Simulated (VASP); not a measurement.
# Fe (P6_3/mmc) in VASP: notebook

The runs below take Fe through single point, with PBE.

Everything below comes from runs of VASP 6.6.1. Logs are shortened: lines on timing, memory, paths and dates and some standing lists are left out, and cuts for length are marked.

### Step 1. The cell of the first run

Symmetry: P6_3/mmc, No. 194, hexagonal system. The conventional cell has a = 2.359 Å, b = 2.359 Å, c = 3.730 Å, α = 90.00°, β = 90.00°, γ = 120.00°. Within 3.1 Å of Fe (site symmetry -6m2) lie 12 Fe at 2.31 to 2.36 Å.

This isn't the form of Fe at room conditions, which is bcc.

### Step 2. Single point, PBE (8.99 Å³/atom)

File INCAR:

```
SYSTEM = Fe
ALGO = Normal
EDIFF = 1E-7
ENCUT = 520
GGA = PE
ISIF = 2
ISMEAR = -1
LASPH = .True.
LCHARG = .True.
LELF = .True.
LREAL = .False.
LVHAR = .True.
LWAVE = .False.
NBANDS = 15
NELM = 80
PREC = Accurate
SIGMA = 0.1
```

File KPOINTS:

```
k-points
0
Gamma
  24 24 13
  0 0 0
```

File POSCAR:

```
Fe
1.0
    2.3588643793      0.0000000000      0.0000000000
   -1.1794321897      2.0428364765      0.0000000000
    0.0000000000      0.0000000000      3.7301930173
Fe
2
Direct
    0.3333333333      0.6666666667      0.2500000000
    0.6666666667      0.3333333333      0.7500000000
```

Potentials or basis: VASP PAW PBE potentials, release 64 (Fe).

The run is started by

```
$ cat potpaw_PBE.64/Fe/POTCAR > POTCAR
$ mpirun -np 1 vasp_std > vasp.out
```

OUTCAR:

```text
SYSTEM = Fe
   EDIFF = 1E-7
   ENCUT = 520
   GGA = PE
   ISIF = 2
   ISMEAR = -1
   LASPH = .True.
   LREAL = .False.
   NELM = 80
   PREC = Accurate

 ion  position               nearest neighbor table
   1  0.333  0.667  0.250-   2 2.31   2 2.31   2 2.31   2 2.31   2 2.31   2 2.31
   2  0.667  0.333  0.750-   1 2.31   1 2.31   1 2.31   1 2.31   1 2.31   1 2.31

  LATTYP: Found a hexagonal cell.
 ALAT       =     2.3588643793
 C/A-ratio  =     1.5813512002

  Lattice vectors:

 A1 = (   2.3588643793,   0.0000000000,   0.0000000000)
 A2 = (  -1.1794321897,   2.0428364765,   0.0000000000)
 A3 = (   0.0000000000,   0.0000000000,   3.7301930173)

Analysis of symmetry for initial positions (statically):
=====================================================================
 Subroutine PRICEL returns:
 Original cell was already a primitive cell.

 Routine SETGRP: Setting up the symmetry group for a
 hexagonal supercell.

 Subroutine GETGRP returns: Found 24 space group operations
 (whereof 12 operations were pure point group operations)
 out of a pool of 24 trial point group operations.

The static configuration has the point symmetry D_3d.
 The point group associated with its full space group is D_6h.

Analysis of symmetry for dynamics (positions and initial velocities):
=====================================================================
 Subroutine PRICEL returns:
 Original cell was already a primitive cell.

 Routine SETGRP: Setting up the symmetry group for a
 hexagonal supercell.

 Subroutine GETGRP returns: Found 24 space group operations
 (whereof 12 operations were pure point group operations)
 out of a pool of 24 trial point group operations.

The dynamic configuration has the point symmetry D_3d.
 The point group associated with its full space group is D_6h.

 Subroutine INISYM returns: Found 24 space group operations
 (whereof 12 operations are pure point group operations),
 and found     1 'primitive' translations

----------------------------------------------------------------------------------------

                                     Primitive cell

  volume of cell :      17.9750

  direct lattice vectors                    reciprocal lattice vectors
     2.358864379  0.000000000  0.000000000     0.423932808  0.244757721  0.000000000
    -1.179432190  2.042836477  0.000000000     0.000000000  0.489515442  0.000000000
     0.000000000  0.000000000  3.730193017     0.000000000  0.000000000  0.268082642

  length of vectors
     2.358864379  2.358864379  3.730193017     0.489515442  0.489515442  0.268082642

  position of ions in fractional coordinates (direct lattice)
     0.333333333  0.666666667  0.250000000
     0.666666667  0.333333333  0.750000000

  ion indices of the primitive-cell ions
   primitive index   ion index
                 1           1
                 2           2

----------------------------------------------------------------------------------------

 KPOINTS: k-points

Automatic generation of k-mesh.
 Grid dimensions read from file:
 generate k-points for:   24   24   13

 Generating k-lattice:

  Cartesian coordinates                     Fractional coordinates (reciprocal lattice)
     0.017663867  0.010198238  0.000000000     0.041666667 -0.000000000  0.000000000
     0.000000000  0.020396477  0.000000000     0.000000000  0.041666667  0.000000000
     0.000000000  0.000000000  0.020621742     0.000000000  0.000000000  0.076923077

  Length of vectors
     0.020396477  0.020396477  0.020621742

  Shift w.r.t. Gamma in fractional coordinates (k-lattice)
     0.000000000  0.000000000  0.000000000

 Subroutine IBZKPT returns following result:
 ===========================================

 Found    427 irreducible k-points:

 Following reciprocal coordinates:
            Coordinates               Weight
  0.000000  0.000000  0.000000      1.000000
  0.041667 -0.000000  0.000000      6.000000
  0.083333 -0.000000  0.000000      6.000000
  0.125000 -0.000000  0.000000      6.000000
  0.166667 -0.000000  0.000000      6.000000
  0.208333 -0.000000  0.000000      6.000000
[... 16 lines left out ...]
  0.416667  0.041667  0.000000     12.000000
  0.458333  0.041667  0.000000     12.000000
 [... further k-points ...]
   k-points           NKPTS =    427   k-points in BZ     NKDIM =    427   number of bands    NBANDS=     15
   number of dos      NEDOS =    301   number of ions     NIONS =      2
   total plane-waves  NPLWV =   9072
   dimension x,y,z NGX =    18 NGY =   18 NGZ =   28
   dimension x,y,z NGXF=    36 NGYF=   36 NGZF=   56
   ions per type =               2
   NGX,Y,Z   is equivalent  to a cutoff of  12.69, 12.69, 12.48 a.u.
   NGXF,Y,Z  is equivalent  to a cutoff of  25.37, 25.37, 24.96 a.u.
 SYSTEM =  Fe
   PREC   = accura    normal or accurate (medium, high low for compatibility)
   ISTART =      0    job   : 0-new  1-cont  2-samecut
   ICHARG =      2    charge: 1-file 2-atom 10-const
   ISPIN  =      1    spin polarized calculation?
   LNONCOLLINEAR =      F non collinear calculations
   LSORBIT =      F    spin-orbit coupling
   LASPH  =      T    aspherical Exc in radial PAW
   ENCUT  =  520.0 eV  38.22 Ry    6.18 a.u.   4.39  4.39  6.94*2*pi/ulx,y,z
   NELM   =     80;   NELMIN=  2; NELMDL= -5     # of ELM steps
   EDIFF  = 0.1E-06   stopping-criterion for ELM
   LREAL  =      F    real-space projection
   EDIFFG = 0.1E-05   stopping-criterion for IOM
   NSW    =      0    number of steps for IOM
   IBRION =     -1    ionic relax: 0-MD 1-quasi-New 2-CG
   NFREE  =      0    steps in history (QN), initial steepest desc. (CG)
   ISIF   =      2    stress and relaxation
   ISYM   =      2    0-nonsym 1-usesym 2-fastsym
   POTIM  = 0.5000    time-step for ionic-motion
   TEBEG  =    0.0;   TEEND  =   0.0 temperature during run
   PSTRESS=    0.0 pullay stress
   NELECT =      16.0000    total number of electrons
   NUPDOWN=      -1.0000    fix difference up-down
   EMIN   =  10.00;   EMAX   =-10.00  energy-range for DOS
   EFERMI =   0.00;   METHOD = LEGACY
   ISMEAR =    -1;   SIGMA  =   0.10  broadening in eV -4-tet -1-fermi 0-gaus
   EFERMI_NEDOS =   21; number of points for ismear=-14 and -15
   IALGO  =     38    algorithm
   IMIX   =      4    mixing-type and parameters
     AMIX     =   0.40;   BMIX     =  1.00
     AMIX_MAG =   1.60;   BMIX_MAG =  1.00
  volume/ion in A,a.u.               =       8.99        60.65
  Fermi-wavevector in a.u.,A,eV,Ry     =   1.574800  2.975941 33.742400  2.479996
  Thomas-Fermi vector in A             =   2.675880
   LORBIT       =      0    0 simple, 1 ext, 2 COOP (PROOUT), +10 PAW based schemes
   GGA     = PE    functional components
   LHFCALC =     F    Hartree Fock is set to
   AEXX    =    0.0000 exact exchange contribution
   IVDW    =     0    specifies the selected vdW correction
   LEPSILON=     F    determine dielectric tensor
   LRPA    =     F    only Hartree local field effects (RPA)
 non-spin polarized calculation
  energy-cutoff  :      520.00
  volume of cell :       17.97
 maximum number of plane-waves:       506
 NGX is ok and might be reduce to    18
   NGX =  9   NGY =  9   NGZ = 13

 number of electron      16.0000001 magnetization

 Free energy of the ion-electron system (eV)
  ---------------------------------------------------
  ext. energy  EPLUGINS =         0.00000000
  ---------------------------------------------------
  free energy    TOTEN  =       -16.02896058 eV

  energy without entropy =      -15.95761712  energy(sigma->0) =      -15.99328885

 E-fermi :   8.4304     XC(G=0): -14.5423

 val. band max:        8.4252221473   @ k =   0.0833   0.0833   0.3846
 cond. band min:       8.4313372507   @ k =   0.2083   0.1250   0.0769
 fundamental gap:      0.0061151034
 Fermi energy:         8.4303512954

 k-point     1 :       0.0000    0.0000    0.0000
  band No.  band energies     occupation
      1      -1.2184      2.00000
      2       2.6886      2.00000
      3       6.4397      2.00000
      4       6.4397      2.00000
      5       6.6003      2.00000
      6       7.0071      2.00000
      7       7.0071      2.00000
      8       7.4212      1.99992
      9       7.4212      1.99992
     10       9.0470      0.00419
     11       9.2830      0.00040
     12       9.2830      0.00040
     13      18.5718      0.00000
     14      31.3422      0.00000
     15      35.4508      0.00000

 k-point     2 :       0.0417   -0.0000    0.0000
  band No.  band energies     occupation
      1      -1.1464      2.00000
      2       2.7372      2.00000
      3       6.3044      2.00000
      4       6.4834      2.00000
      5       6.7180      2.00000
      6       6.9838      2.00000
      7       7.0455      2.00000
      8       7.3722      1.99995
      9       7.3899      1.99994
     10       8.3693      1.29618
     11       9.2987      0.00034
     12      10.0452      0.00000
     13      18.5725      0.00000
     14      31.1639      0.00000
     15      34.7775      0.00000

 k-point     3 :       0.0833   -0.0000    0.0000
  band No.  band energies     occupation
      1      -0.9327      2.00000
      2       2.8771      2.00000
      3       6.0875      2.00000
      4       6.6128      2.00000
      5       6.8616      2.00000
      6       6.9459      2.00000
      7       7.1453      1.99999
      8       7.1588      1.99999
      9       7.3015      1.99997
     10       7.7775      1.99708
     11       9.3414      0.00022
     12      10.9718      0.00000
     13      18.5755      0.00000
     14      30.5013      0.00000
     15      33.5853      0.00000

 k-point     4 :       0.1250   -0.0000    0.0000
  band No.  band energies     occupation
      1      -0.5853      2.00000
      2       3.0896      2.00000
      3       5.8438      2.00000
      4       6.6227      2.00000
      5       6.7939      2.00000
      6       6.8228      2.00000
      7       7.1102      2.00000
      8       7.1697      1.99999
      9       7.3417      1.99996
     10       7.5059      1.99981
     11       9.4009      0.00012
     12      11.9498      0.00000
     13      18.5838      0.00000
     14      29.2053      0.00000
     15      32.8121      0.00000
[... 307 lines left out ...]
 k-point    22 :       0.3750    0.0417    0.0000
  band No.  band energies     occupation
      1       2.8943      2.00000
      2       3.4231      2.00000
      3       3.7344      2.00000
      4       5.6431      2.00000
      5       6.1691      2.00000
      6       6.7238      2.00000
      7       6.9837      2.00000
      8       9.1135      0.00216
      9       9.2359      0.00063
     10       9.6968      0.00001
     11      10.0680      0.00000
     12      16.5213      0.00000
     13      19.0943      0.00000
     14      21.1899      0.00000
     15      25.8009      0.00000

 k-point    23 :       0.4167    0.0417    0.0000
  band No.  band energies     occupation
      1       3.0352      2.00000
      2       3.3721      2.00000
      3       3.5703      2.00000
      4       5.8894      2.00000
      5       6.1058      2.00000
      6       6.6579      2.00000
      7       7.1039      2.00000
      8       9.3158      0.00029
      9       9.4992      0.00005
     10       9.7111      0.00001
     11      10.8228      0.00000
     12      15.2547      0.00000
     13      20.1374      0.00000
     14      21.5031      0.00000
     15      25.0490      0.00000

 k-point    24 :       0.4583    0.0417    0.0000
  band No.  band energies     occupation
      1       3.0576      2.00000
      2       3.3734      2.00000
      3       3.4879      2.00000
      4       6.0467      2.00000
      5       6.0738      2.00000
      6       6.6238      2.00000
      7       7.1675      1.99999
      8       9.4205      0.00010
      9       9.6368      0.00001
     10       9.7181      0.00001
     11      11.5165      0.00000
     12      14.2739      0.00000
     13      20.9098      0.00000
     14      21.7988      0.00000
     15      24.2227      0.00000

 [... further k-points ...]

------------------------ aborting loop because EDIFF is reached ----------------------------------------

  FORCE on cell =-STRESS in cart. coord.  units (eV):
  Direction    XX          YY          ZZ          XY          YZ          ZX
  --------------------------------------------------------------------------------------
  -------------------------------------------------------------------------------------
  Total        5.3436121      5.3436121      5.5344036     -0.0000000      0.0000000      0.0000000
  in kB      476.2967598    476.2967597    493.3027449     -0.0000000      0.0000000      0.0000000
  external PRESSURE =     481.9654215 kB  Pullay stress =       0.0000000 kB

 VOLUME and BASIS-vectors are now :
 -----------------------------------------------------------------------------
  energy-cutoff  :      520.00
  volume of cell :       17.97
      direct lattice vectors                 reciprocal lattice vectors
     2.358864379  0.000000000  0.000000000     0.423932808  0.244757721  0.000000000
    -1.179432190  2.042836477  0.000000000     0.000000000  0.489515442  0.000000000
     0.000000000  0.000000000  3.730193017     0.000000000  0.000000000  0.268082642

 POSITION                                       TOTAL-FORCE (eV/Angst)
 -----------------------------------------------------------------------------------
     -0.00000      1.36189      0.93255         0.000000      0.000000      0.000000
      1.17943      0.68095      2.79764        -0.000000     -0.000000      0.000000
 -----------------------------------------------------------------------------------
    total drift:                                0.000000     -0.000000     -0.000000

  FREE ENERGIE OF THE ION-ELECTRON SYSTEM (eV)
  ---------------------------------------------------
  free  energy   TOTEN  =       -16.0289605755 eV

  energy  without entropy=      -15.9576171249  energy(sigma->0) =      -15.99328885
```

Wall time 51 s (1 thread of Intel Xeon 6975P-C (Granite Rapids), shared host); peak memory 0.2 GiB.

Results:

```
Free energy            : -16.0290 eV
Pressure               : 48.2 GPa
Band gap on the k mesh : zero (bands 8 and 9 overlap by 2.27 eV)
```

Caveat: the cell stands under pressure; the run has no spin polarisation. Spin polarisation is off, so any magnetic state and its effect on volume and gap are missing.

### Step 3. Single point, PBE (9.40 Å³/atom)

This run uses another cell than the first one, of 9.40 Å³/atom.

File INCAR:

```
PREC = Accurate
ENCUT = 520
EDIFF = 1E-6
ISMEAR = -1
SIGMA = 0.1
LREAL = False
LASPH = True
NELM = 100
ALGO = Normal
ISIF = 2
LWAVE = False
LCHARG = False
GGA = PE
NBANDS = 15
```

File KPOINTS:

```
Automatic mesh
0
Gamma
  24 24 13
```

File POSCAR:

```
Fe
1.0
    2.3940765016      0.0000000000      0.0000000000
   -1.1970382508      2.0733310690      0.0000000000
    0.0000000000      0.0000000000      3.7858757493
Fe
2
Direct
    0.3333333333      0.6666666667      0.2500000000
    0.6666666667      0.3333333333      0.7500000000
```

Potentials or basis: VASP PAW PBE potentials, release 64 (Fe).

The run is started by

```
$ cat potpaw_PBE.64/Fe/POTCAR > POTCAR
$ mpirun -np 1 vasp_std > vasp.out
```

Wall time 49 s (1 thread of Intel Xeon 6975P-C (Granite Rapids), shared host); peak memory 0.21 GiB.

It converged, with:

```
Free energy            : -16.2214 eV
Pressure               : 28.1 GPa
Band gap on the k mesh : zero (bands 8 and 9 overlap by 2.12 eV)
```

Stress tensor (GPa, compression positive):
```
27.78  0.00  0.00
 0.00 27.78  0.00
 0.00  0.00 28.76
```

Levels at points of the mesh, in eV from the Fermi level:
| k point | band 4 | band 5 | band 6 | band 7 | band 8 | band 9 | band 10 | band 11 | band 12 | band 13 |
| --- | --- | --- | --- | --- | --- | --- | --- | --- | --- | --- |
| (0.00, 0.00, 0.00) | -1.86 | -1.71 | -1.33 | -1.33 | -0.94 | -0.94 | 0.58 | 0.80 | 0.80 | 9.63 |
| (0.50, 0.00, 0.00) | -2.21 | -2.20 | -1.69 | -1.19 | 0.93 | 1.18 | 1.22 | 2.97 | 5.33 | 12.07 |

Caveat: the cell stands under pressure; the run has no spin polarisation.

[end of part 1 of 2]
